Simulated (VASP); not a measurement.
# BP (F-43m) in VASP: a series of runs

The runs below take BP through single point, with PBE.

All numbers are computed with VASP 6.6.1; they aren't measurements. Logs are shortened: lines on timing, memory, paths and dates and some standing lists are left out, and cuts for length are marked.

## Step 1: The cell of the first run

Symmetry: F-43m, No. 216, cubic system. The conventional cell has a = 4.537 Å, b = 4.537 Å, c = 4.537 Å, α = 90.00°, β = 90.00°, γ = 90.00°. B (site symmetry -43m) has 4 P at 1.96 Å within 2.6 Å. P (site symmetry -43m) has 4 B at 1.96 Å within 2.6 Å.

## Step 2: Single point, PBE

File INCAR:

```
SYSTEM = BP
ALGO     = Normal         ! electronic algorithm
EDIFF    = 1E-6           ! SCF threshold, eV
ENCUT    = 520            ! plane-wave cutoff, eV
GGA      = PE             ! functional
ISIF     = 2              ! what is computed and relaxed
ISMEAR   = 0              ! smearing method
LASPH    = .True.         ! aspherical terms in the spheres
LCHARG   = .False.        ! write CHGCAR
LREAL    = .False.        ! projectors in reciprocal space
LWAVE    = .False.        ! write WAVECAR
NBANDS   = 11             ! bands
NELM     = 80             ! most SCF steps
PREC     = Accurate       ! precision mode
SIGMA    = 0.01           ! smearing width, eV
```

File KPOINTS:

```
k-points
0
Gamma
  12 12 12
  0 0 0
```

File POSCAR:

```
BP
1.0
    0.0000000000      2.2683156689      2.2683156689
    2.2683156689      0.0000000000      2.2683156689
    2.2683156689      2.2683156689      0.0000000000
B P
1 1
Direct
    0.0000000000      0.0000000000      0.0000000000
    0.2500000000      0.2500000000      0.2500000000
```

Potentials or basis: VASP PAW PBE potentials, release 64 (B, P).

On the command line:

```console
$ cat potpaw_PBE.64/B/POTCAR potpaw_PBE.64/P/POTCAR > POTCAR
$ mpirun -np 1 vasp_std > vasp.out
```

OUTCAR:

```text
SYSTEM = BP
   EDIFF = 1E-6
   ENCUT = 520
   GGA = PE
   ISIF = 2
   ISMEAR = 0
   LASPH = .True.
   LREAL = .False.
   NELM = 80
   PREC = Accurate

 ion  position               nearest neighbor table
   1  0.000  0.000  0.000-   2 1.96   2 1.96   2 1.96   2 1.96
   2  0.250  0.250  0.250-   1 1.96   1 1.96   1 1.96   1 1.96

  LATTYP: Found a face centered cubic cell.
 ALAT       =     4.5366313378

  Lattice vectors:

 A1 = (   0.0000000000,   2.2683156689,   2.2683156689)
 A2 = (   2.2683156689,   0.0000000000,   2.2683156689)
 A3 = (   2.2683156689,   2.2683156689,   0.0000000000)

Analysis of symmetry for initial positions (statically):
=====================================================================
 Subroutine PRICEL returns:
 Original cell was already a primitive cell.

 Routine SETGRP: Setting up the symmetry group for a
 face centered cubic supercell.

 Subroutine GETGRP returns: Found 24 space group operations
 (whereof 24 operations were pure point group operations)
 out of a pool of 48 trial point group operations.

The static configuration has the point symmetry T_d .

Analysis of symmetry for dynamics (positions and initial velocities):
=====================================================================
 Subroutine PRICEL returns:
 Original cell was already a primitive cell.

 Routine SETGRP: Setting up the symmetry group for a
 face centered cubic supercell.

 Subroutine GETGRP returns: Found 24 space group operations
 (whereof 24 operations were pure point group operations)
 out of a pool of 48 trial point group operations.

The dynamic configuration has the point symmetry T_d .

 Subroutine INISYM returns: Found 24 space group operations
 (whereof 24 operations are pure point group operations),
 and found     1 'primitive' translations

----------------------------------------------------------------------------------------

                                     Primitive cell

  volume of cell :      23.3421

  direct lattice vectors                    reciprocal lattice vectors
     0.000000000  2.268315669  2.268315669    -0.220427874  0.220427874  0.220427874
     2.268315669  0.000000000  2.268315669     0.220427874 -0.220427874  0.220427874
     2.268315669  2.268315669  0.000000000     0.220427874  0.220427874 -0.220427874

  length of vectors
     3.207882783  3.207882783  3.207882783     0.381792277  0.381792277  0.381792277

  position of ions in fractional coordinates (direct lattice)
     0.000000000  0.000000000  0.000000000
     0.250000000  0.250000000  0.250000000

  ion indices of the primitive-cell ions
   primitive index   ion index
                 1           1
                 2           2

----------------------------------------------------------------------------------------

 KPOINTS: k-points

Automatic generation of k-mesh.
 Grid dimensions read from file:
 generate k-points for:   12   12   12

 Generating k-lattice:

  Cartesian coordinates                     Fractional coordinates (reciprocal lattice)
    -0.018368989  0.018368989  0.018368989     0.083333333  0.000000000  0.000000000
     0.018368989 -0.018368989  0.018368989     0.000000000  0.083333333  0.000000000
     0.018368989  0.018368989 -0.018368989     0.000000000  0.000000000  0.083333333

  Length of vectors
     0.031816023  0.031816023  0.031816023

  Shift w.r.t. Gamma in fractional coordinates (k-lattice)
     0.000000000  0.000000000  0.000000000

 Subroutine IBZKPT returns following result:
 ===========================================

 Found     72 irreducible k-points:

 Following reciprocal coordinates:
            Coordinates               Weight
  0.000000  0.000000  0.000000      1.000000
  0.083333  0.000000  0.000000      8.000000
  0.166667  0.000000  0.000000      8.000000
  0.250000  0.000000  0.000000      8.000000
  0.333333  0.000000  0.000000      8.000000
  0.416667  0.000000  0.000000      8.000000
[... 16 lines left out ...]
  0.500000  0.166667  0.000000     24.000000
 -0.416667  0.166667  0.000000     24.000000
 [... further k-points ...]
   k-points           NKPTS =     72   k-points in BZ     NKDIM =     72   number of bands    NBANDS=     11
   number of dos      NEDOS =    301   number of ions     NIONS =      2
   total plane-waves  NPLWV =  13824
   dimension x,y,z NGX =    24 NGY =   24 NGZ =   24
   dimension x,y,z NGXF=    48 NGYF=   48 NGZF=   48
   ions per type =               1   1
   NGX,Y,Z   is equivalent  to a cutoff of  12.44, 12.44, 12.44 a.u.
   NGXF,Y,Z  is equivalent  to a cutoff of  24.88, 24.88, 24.88 a.u.
 SYSTEM =  BP
   PREC   = accura    normal or accurate (medium, high low for compatibility)
   ISTART =      0    job   : 0-new  1-cont  2-samecut
   ICHARG =      2    charge: 1-file 2-atom 10-const
   ISPIN  =      1    spin polarized calculation?
   LNONCOLLINEAR =      F non collinear calculations
   LSORBIT =      F    spin-orbit coupling
   LASPH  =      T    aspherical Exc in radial PAW
   ENCUT  =  520.0 eV  38.22 Ry    6.18 a.u.   5.96  5.96  5.96*2*pi/ulx,y,z
   NELM   =     80;   NELMIN=  2; NELMDL= -5     # of ELM steps
   EDIFF  = 0.1E-05   stopping-criterion for ELM
   LREAL  =      F    real-space projection
   EDIFFG = 0.1E-04   stopping-criterion for IOM
   NSW    =      0    number of steps for IOM
   IBRION =     -1    ionic relax: 0-MD 1-quasi-New 2-CG
   NFREE  =      0    steps in history (QN), initial steepest desc. (CG)
   ISIF   =      2    stress and relaxation
   ISYM   =      2    0-nonsym 1-usesym 2-fastsym
   POTIM  = 0.5000    time-step for ionic-motion
   TEBEG  =    0.0;   TEEND  =   0.0 temperature during run
   PSTRESS=    0.0 pullay stress
   NELECT =       8.0000    total number of electrons
   NUPDOWN=      -1.0000    fix difference up-down
   EMIN   =  10.00;   EMAX   =-10.00  energy-range for DOS
   EFERMI =   0.00;   METHOD = LEGACY
   ISMEAR =     0;   SIGMA  =   0.01  broadening in eV -4-tet -1-fermi 0-gaus
   EFERMI_NEDOS =   21; number of points for ismear=-14 and -15
   IALGO  =     38    algorithm
   IMIX   =      4    mixing-type and parameters
     AMIX     =   0.40;   BMIX     =  1.00
     AMIX_MAG =   1.60;   BMIX_MAG =  1.00
  volume/ion in A,a.u.               =      11.67        78.76
  Fermi-wavevector in a.u.,A,eV,Ry     =   1.145666  2.164995 17.858333  1.312550
  Thomas-Fermi vector in A             =   2.282353
   LORBIT       =      0    0 simple, 1 ext, 2 COOP (PROOUT), +10 PAW based schemes
   GGA     = PE    functional components
   LHFCALC =     F    Hartree Fock is set to
   AEXX    =    0.0000 exact exchange contribution
   IVDW    =     0    specifies the selected vdW correction
   LEPSILON=     F    determine dielectric tensor
   LRPA    =     F    only Hartree local field effects (RPA)
 non-spin polarized calculation
 Gauss-broadening in eV      SIGMA  =   0.01
  energy-cutoff  :      520.00
  volume of cell :       23.34
 maximum number of plane-waves:       642
   NGX = 11   NGY = 11   NGZ = 11

 number of electron       8.0000000 magnetization

 Free energy of the ion-electron system (eV)
  ---------------------------------------------------
  ext. energy  EPLUGINS =         0.00000000
  ---------------------------------------------------
  free energy    TOTEN  =       -12.93061162 eV

  energy without entropy =      -12.93061162  energy(sigma->0) =      -12.93061162

 E-fermi :   7.5475     XC(G=0): -10.9112

 val. band max:        7.4434885066   @ k =   0.0000   0.0000   0.0000
 cond. band min:       8.6772865984   @ k =   0.4167   0.4167   0.0000
 fundamental gap:      1.2337980918
 Fermi energy:         7.5475452311

 k-point     1 :       0.0000    0.0000    0.0000
  band No.  band energies     occupation
      1      -8.0250      2.00000
      2       7.4435      2.00000
      3       7.4435      2.00000
      4       7.4435      2.00000
      5      10.8456      0.00000
      6      10.8456      0.00000
      7      10.8456      0.00000
      8      14.8315      0.00000
      9      18.9623      0.00000
     10      19.5748      0.00000
     11      19.5748      0.00000

 k-point     2 :       0.0833    0.0000    0.0000
  band No.  band energies     occupation
      1      -7.8996      2.00000
      2       6.4822      2.00000
      3       7.2295      2.00000
      4       7.2295      2.00000
      5      11.1416      0.00000
      6      11.1416      0.00000
      7      11.1994      0.00000
      8      15.1984      0.00000
      9      19.0491      0.00000
     10      19.0491      0.00000
     11      19.3694      0.00000

 k-point     3 :       0.1667    0.0000    0.0000
  band No.  band energies     occupation
      1      -7.5268      2.00000
      2       4.6053      2.00000
      3       6.7779      2.00000
      4       6.7779      2.00000
      5      11.4681      0.00000
      6      11.7515      0.00000
      7      11.7515      0.00000
      8      16.1159      0.00000
      9      18.3871      0.00000
     10      18.3871      0.00000
     11      20.2031      0.00000

 k-point     4 :       0.2500    0.0000    0.0000
  band No.  band energies     occupation
      1      -6.9186      2.00000
      2       2.5946      2.00000
      3       6.3256      2.00000
      4       6.3256      2.00000
      5      11.4501      0.00000
      6      12.2087      0.00000
      7      12.2087      0.00000
      8      17.0617      0.00000
      9      18.4091      0.00000
     10      18.4091      0.00000
     11      20.4951      0.00000

 k-point     5 :       0.3333    0.0000    0.0000
  band No.  band energies     occupation
      1      -6.1086      2.00000
      2       0.7083      2.00000
      3       5.9743      2.00000
      4       5.9743      2.00000
      5      11.3469      0.00000
      6      12.3033      0.00000
      7      12.3033      0.00000
      8      17.5564      0.00000
      9      19.3386      0.00000
     10      19.3386      0.00000
     11      20.8807      0.00000
[... 211 lines left out ...]
 k-point    21 :       0.3333    0.1667    0.0000
  band No.  band energies     occupation
      1      -6.2352      2.00000
      2       2.1235      2.00000
      3       4.9123      2.00000
      4       4.9150      2.00000
      5      10.3876      0.00000
      6      13.6608      0.00000
      7      14.0740      0.00000
      8      14.3885      0.00000
      9      20.0060      0.00000
     10      21.0233      0.00000
     11      22.2779      0.00000

 k-point    22 :       0.4167    0.1667    0.0000
  band No.  band energies     occupation
      1      -5.3855      2.00000
      2       0.4188      2.00000
      3       4.3382      2.00000
      4       4.7895      2.00000
      5      10.5975      0.00000
      6      13.8995      0.00000
      7      14.2355      0.00000
      8      14.7945      0.00000
      9      20.4024      0.00000
     10      22.0910      0.00000
     11      22.8540      0.00000

 k-point    23 :       0.5000    0.1667    0.0000
  band No.  band energies     occupation
      1      -4.5454      2.00000
      2      -0.9004      2.00000
      3       3.8583      2.00000
      4       4.8644      2.00000
      5      10.7370      0.00000
      6      13.8089      0.00000
      7      13.8991      0.00000
      8      16.3947      0.00000
      9      20.0125      0.00000
     10      22.0994      0.00000
     11      23.5956      0.00000

 k-point    24 :      -0.4167    0.1667    0.0000
  band No.  band energies     occupation
      1      -4.3702      2.00000
      2      -1.1389      2.00000
      3       3.5366      2.00000
      4       5.1266      2.00000
      5      10.9959      0.00000
      6      13.5671      0.00000
      7      13.7523      0.00000
      8      17.8555      0.00000
      9      19.4043      0.00000
     10      20.2578      0.00000
     11      23.5683      0.00000

 [... further k-points ...]
[... 5 lines left out ...]
  --------------------------------------------------------------------------------------
  -------------------------------------------------------------------------------------
  Total        0.1510367      0.1510367      0.1510367     -0.0000000     -0.0000000      0.0000000
  in kB       10.3669894     10.3669894     10.3669894     -0.0000000     -0.0000000      0.0000000
  external PRESSURE =      10.3669894 kB  Pullay stress =       0.0000000 kB

 VOLUME and BASIS-vectors are now :
 -----------------------------------------------------------------------------
  energy-cutoff  :      520.00
  volume of cell :       23.34
      direct lattice vectors                 reciprocal lattice vectors
     0.000000000  2.268315669  2.268315669    -0.220427874  0.220427874  0.220427874
     2.268315669  0.000000000  2.268315669     0.220427874 -0.220427874  0.220427874
     2.268315669  2.268315669  0.000000000     0.220427874  0.220427874 -0.220427874

 POSITION                                       TOTAL-FORCE (eV/Angst)
 -----------------------------------------------------------------------------------
      0.00000      0.00000      0.00000         0.000000      0.000000      0.000000
      1.13416      1.13416      1.13416        -0.000000     -0.000000     -0.000000
 -----------------------------------------------------------------------------------
    total drift:                                0.000000      0.000000      0.000000

  FREE ENERGIE OF THE ION-ELECTRON SYSTEM (eV)
  ---------------------------------------------------
  free  energy   TOTEN  =       -12.9306116247 eV

  energy  without entropy=      -12.9306116247  energy(sigma->0) =      -12.93061162
```

Wall time 9 s (1 thread of Intel Xeon 8259CL, shared host); peak memory 0.14 GiB.

Results:

```yaml
Free_energy: -12.9306 eV
Pressure: 1.0 GPa
Band_gap_on_the_k_mesh: 1.23 eV, indirect (least direct gap 3.40 eV)
```

Levels at points of the mesh, in eV from the valence-band top:
```csv
k point,band 2,band 3,band 4,band 5,band 6,band 7
"(0.00, 0.00, 0.00)",0.00,0.00,0.00,3.40,3.40,3.40
"(0.50, 0.00, 0.00)",-9.04,-1.76,-1.76,3.79,4.71,4.71
"(0.50, 0.50, 0.00)",-8.59,-4.12,-4.12,1.33,1.66,12.13
```

## Step 3: Single point, PBE

File INCAR:

```
SYSTEM = BP
  PREC = Accurate
  ENCUT = 520
  EDIFF = 1E-7
  ISMEAR = 0
  SIGMA = 0.01
  LREAL = .FALSE.
  LASPH = .TRUE.
  NELM = 100
  ALGO = Normal
  ISIF = 2
  LWAVE = .FALSE.
  LCHARG = .TRUE.
  GGA = PE
  LELF = .TRUE.
  LVHAR = .TRUE.
  NBANDS = 11
```

File KPOINTS:

```
regular mesh
0
G
  14 14 14
  0 0 0
```

POSCAR is that of step 2.

Potentials or basis: VASP PAW PBE potentials, release 64 (B, P).

On the command line:

```console
$ cat potpaw_PBE.64/B/POTCAR potpaw_PBE.64/P/POTCAR > POTCAR
$ mpirun -np 1 vasp_std > vasp.out
```

It took 15 s on 1 thread of Intel Xeon 8259CL, shared host; peak memory 0.15 GiB.

Results (log left out):

```yaml
Free_energy: -12.9307 eV
Pressure: 1.0 GPa
Band_gap_on_the_k_mesh: 1.24 eV, indirect (least direct gap 3.40 eV)
```

Levels at points of the mesh, in eV from the valence-band top:
| k point | band 2 | band 3 | band 4 | band 5 | band 6 | band 7 |
| --- | --- | --- | --- | --- | --- | --- |
| (0.00, 0.00, 0.00) | 0.00 | 0.00 | 0.00 | 3.40 | 3.40 | 3.40 |
| (0.50, 0.00, 0.00) | -9.04 | -1.76 | -1.76 | 3.79 | 4.71 | 4.71 |
| (0.50, 0.50, 0.00) | -8.59 | -4.12 | -4.12 | 1.33 | 1.66 | 12.13 |

## Step 4: Single point, PBE

File INCAR:

```
PREC = Accurate
ENCUT = 520
EDIFF = 1E-7
ISMEAR = 0
SIGMA = 0.01
LREAL = False
LASPH = True
NELM = 80
ALGO = Normal
ISIF = 2
LWAVE = False
LCHARG = False
GGA = PE
NBANDS = 11
```

File KPOINTS:

```
regular mesh
0
Gamma
  20 20 20
```

POSCAR is that of step 3.

On the command line:

```console
$ cat potpaw_PBE.64/B/POTCAR potpaw_PBE.64/P/POTCAR > POTCAR
$ mpirun -np 1 vasp_std > vasp.out
```

It took 33 s on 1 thread of Intel Xeon 8259CL, shared host; peak memory 0.18 GiB.

Results (log left out):

* Free energy: -12.9307 eV
* Pressure: 1.0 GPa
* Band gap on the k mesh: 1.24 eV, indirect (least direct gap 3.40 eV)

Levels at points of the mesh, in eV from the valence-band top:
| k point | band 2 | band 3 | band 4 | band 5 | band 6 | band 7 |
| --- | --- | --- | --- | --- | --- | --- |
| (0.00, 0.00, 0.00) | 0.00 | 0.00 | 0.00 | 3.40 | 3.40 | 3.40 |
| (0.50, 0.00, 0.00) | -9.04 | -1.76 | -1.76 | 3.79 | 4.71 | 4.71 |
| (0.50, 0.50, 0.00) | -8.59 | -4.12 | -4.12 | 1.33 | 1.66 | 12.13 |

A k mesh can miss the band edges. Expect the measured gap to be larger: semilocal functionals such as PBE lack the derivative discontinuity.

## Step 5: The runs side by side

```tsv
k mesh	gap on the mesh (eV)	pressure (GPa)
12 × 12 × 12	1.23	1.0
14 × 14 × 14	1.24	1.0
20 × 20 × 20	1.24	1.0
```

Alike in all rows: task single point; level PBE; potentials or basis VASP PAW PBE potentials, release 64 (B, P); no spin polarisation; cell as given; cutoff (eV) 520; smearing gaussian 0.01 eV.

On the cell as given the gap runs from 1.23 eV (PBE) to 1.24 eV (PBE); the meshes differ, which moves gaps too.

Absolute energies hang on the potentials; compare differences alone.
